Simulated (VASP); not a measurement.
A run of VASP 6.6.1:

INCAR

```
SYSTEM = AlAs
PREC = Accurate
ENCUT = 500
EDIFF = 1E-6
ISMEAR = 0
SIGMA = 0.01
LREAL = .False.
LASPH = .True.
NELM = 120
ALGO = Normal
ISIF = 2
LWAVE = .False.
LCHARG = .False.
GGA = PE
NBANDS = 11
GGA_COMPAT = .False.
```

KPOINTS

```
Automatic mesh
0
Gamma
  4 4 4
  0 0 0
```

POSCAR

```
AlAs
1.0
    0.0000000000      2.7428411000      2.7428411000
    2.7428411000      0.0000000000      2.7428411000
    2.7428411000      2.7428411000      0.0000000000
Al As
1 1
Direct
    0.0000000000      0.0000000000      0.0000000000
    0.2500000000      0.2500000000      0.2500000000
```

Potentials or basis: VASP PAW PBE potentials, release 64 (Al, As).

Run with:

```sh
$ cat potpaw_PBE.64/Al/POTCAR potpaw_PBE.64/As/POTCAR > POTCAR
$ mpirun -np 1 vasp_std > vasp.out
```

Hardware: 1 thread of Intel Xeon 6975P-C, on a shared host.

Question: How long does it take, and how much memory?

Answer: It took 6.4 s on 1 thread of Intel Xeon 6975P-C, with other jobs on the host, peak memory 0.15 GiB. Counts: scf iterations 12, k points 8.
